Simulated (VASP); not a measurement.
Write the native input for VASP 6.6.1 that does the following.

| Quantity | Value |
| --- | --- |
| Task | single point |
| Functional | PBEsol |
| Potentials or basis | VASP PAW PBE potentials, release 64 (Al, N) |
| Cutoff | 520 eV |
| k mesh | 1 × 1 × 1, shifted |
| Occupations | fermi-dirac, width 0.05 eV |
| Spin | no spin polarisation |
| Dipole correction | no |
| Further INCAR settings | LREAL = Auto; ALGO = Normal; EDIFF = 1e-06; NBANDS = 161; ISYM = 0 |

The structure of AlN (a cell with a defect) lies in POSCAR:

```
AlN
1.0
    8.7554440000      0.0000000000      0.0000000000
    0.0000000000      8.7554440000      0.0000000000
    0.0000000000      0.0000000000      8.7554440000
Al N
31 31
Direct
    0.9995790000      0.0002280000      0.0003290000
    0.0004030000      0.0004810000      0.5012900000
    0.0004820000      0.5012140000      0.0006230000
    0.9946810000      0.4955270000      0.4956140000
    0.4994620000      0.9997490000      0.9999040000
    0.5002290000      0.0004540000      0.4999060000
    0.5002180000      0.4997900000      0.0005620000
    0.2502330000      0.2498350000      0.9992630000
    0.2515640000      0.2504900000      0.5000890000
    0.2494500000      0.7500800000      0.0021780000
    0.2568980000      0.7530130000      0.4977820000
    0.7501360000      0.2498590000      0.0004870000
    0.7482450000      0.2492990000      0.5005900000
    0.7498830000      0.7506810000      0.9993790000
    0.7463890000      0.7489790000      0.5010590000
    0.2502020000      0.9990160000      0.2499340000
    0.2493840000      0.0020600000      0.7503080000
    0.2517200000      0.5000090000      0.2508120000
    0.2567550000      0.4976760000      0.7529970000
    0.7502150000      0.0003590000      0.2499760000
    0.7499360000      0.9993150000      0.7507910000
    0.7482720000      0.5004960000      0.2493030000
    0.7463770000      0.5010140000      0.7491630000
    0.9998020000      0.2498560000      0.2499310000
    0.0001310000      0.2501150000      0.7493350000
    0.0001130000      0.7491270000      0.2501180000
    0.9955340000      0.7534610000      0.7536260000
    0.4978580000      0.2480380000      0.2481660000
    0.5013040000      0.2505500000      0.7505240000
    0.5013920000      0.7503730000      0.2506760000
    0.4996830000      0.7503650000      0.7505410000
    0.1248540000      0.1248680000      0.1250530000
    0.1240670000      0.1250270000      0.6250710000
    0.1242330000      0.6248930000      0.1252040000
    0.6258480000      0.1228520000      0.1230230000
    0.6257680000      0.1239520000      0.6260040000
    0.6257970000      0.6259010000      0.1240610000
    0.6349070000      0.6396370000      0.6397660000
    0.3738860000      0.3746490000      0.1239090000
    0.3645340000      0.3634240000      0.6369570000
    0.3748660000      0.8761130000      0.1243920000
    0.3735680000      0.8764660000      0.6270780000
    0.8772470000      0.3749560000      0.1239450000
    0.8750120000      0.3760390000      0.6257280000
    0.8759910000      0.8746860000      0.1252680000
    0.8771350000      0.8751660000      0.6243370000
    0.3738410000      0.1237090000      0.3747490000
    0.3748450000      0.1242000000      0.8763850000
    0.3648350000      0.6368230000      0.3637920000
    0.3735240000      0.6268700000      0.8764910000
    0.8772470000      0.1238750000      0.3751020000
    0.8759700000      0.1252060000      0.8748230000
    0.8749740000      0.6255650000      0.3760250000
    0.8771630000      0.6242150000      0.8753310000
    0.1251060000      0.3759310000      0.3760490000
    0.1235220000      0.3767690000      0.8744830000
    0.1234540000      0.8742440000      0.3769430000
    0.1251830000      0.8743450000      0.8745120000
    0.6385300000      0.3573370000      0.3573270000
    0.6257190000      0.3747910000      0.8766820000
    0.6257980000      0.8765200000      0.3749320000
    0.6254020000      0.8769220000      0.8770240000
```

These files were run (other wordings do the same):

INCAR

```
SYSTEM = AlN
ALGO = Normal
EDIFF = 1E-6
ENCUT = 520
GGA = PS
ISIF = 2
ISMEAR = -1
ISYM = 0
LASPH = .True.
LCHARG = .True.
LELF = .True.
LREAL = Auto
LVHAR = .True.
LWAVE = .False.
NBANDS = 161
NELM = 100
PREC = Accurate
SIGMA = 0.05
```

KPOINTS

```
Automatic mesh
0
Gamma
  1 1 1
  0.25 0.25 0.25
```

Potentials or basis: VASP PAW PBE potentials, release 64 (Al, N).

Launch:

```console
$ cat potpaw_PBE.64/Al/POTCAR potpaw_PBE.64/N/POTCAR > POTCAR
$ mpirun -np 1 vasp_std > vasp.out
```

It gave:

```yaml
Pressure: 0.8 GPa
Largest_force: 0.332 eV/Å
Band_gap_on_the_k_mesh: zero (filled and empty bands touch)
```

Caveat: the k points lie up to 0.72 Å⁻¹ apart; the PAW data sets were made with another functional, which shifts forces and pressure a little.

Run time: 30 min on 1 thread of Intel Xeon 6975P-C, with other jobs on the host, peak memory 0.82 GiB.
